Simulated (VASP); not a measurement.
Wanted: the native input for a VASP 6.6.1 run.

```
Task                   : single point
Functional             : PBE
Potentials or basis    : VASP PAW PBE potentials, release 64 (Yb)
Cutoff                 : 600 eV
k mesh                 : 11 × 11 × 11
Occupations            : fermi-dirac, width 0.1 eV
Spin                   : no spin polarisation
Dipole correction      : no
Further INCAR settings : ALGO = Normal; EDIFF = 1e-06; NBANDS = 18
```

The structure of Yb lies in POSCAR:

```
Yb
1.0
    3.4776481689      0.0000000000      0.0000000000
    0.0000000000      3.4776481689      0.0000000000
    0.0000000000      0.0000000000      3.4776481689
Yb
1
Direct
    0.0000000000      0.0000000000      0.0000000000
```

This isn't the form of Yb at room conditions, which is fcc.

One way to write it, as run:

INCAR

```
PREC     = Accurate       # precision mode
ENCUT    = 600            # plane-wave cutoff, eV
EDIFF    = 1E-6           # SCF threshold, eV
ISMEAR   = -1             # smearing method
SIGMA    = 0.1            # smearing width, eV
LREAL    = F              # projectors in reciprocal space
LASPH    = T              # aspherical terms in the spheres
NELM     = 200            # most SCF steps
ALGO     = Normal         # electronic algorithm
ISIF     = 2              # what is computed and relaxed
LWAVE    = F              # write WAVECAR
LCHARG   = F              # write CHGCAR
GGA      = PE             # functional
NBANDS   = 18             # bands
GGA_COMPAT= F            
LMAXMIX  = 6              # l up to which the mixer works
```

KPOINTS

```
Automatic mesh
0
Gamma
  11 11 11
```

Potentials or basis: VASP PAW PBE potentials, release 64 (Yb).

Run with:

```console
$ cat potpaw_PBE.64/Yb/POTCAR > POTCAR
$ mpirun -np 1 vasp_std > vasp.out
```

It gave:

```json
{"Pressure": "-2.6 GPa", "Band gap on the k mesh": "zero (bands 12 and 13 overlap by 0.61 eV)"}
```

Caveat: spin-orbit coupling is left out, which moves the levels of the heavy elements.

Run time: 56 s on 1 thread of Intel Xeon 8481C, with other jobs on the host, peak memory 0.21 GiB.
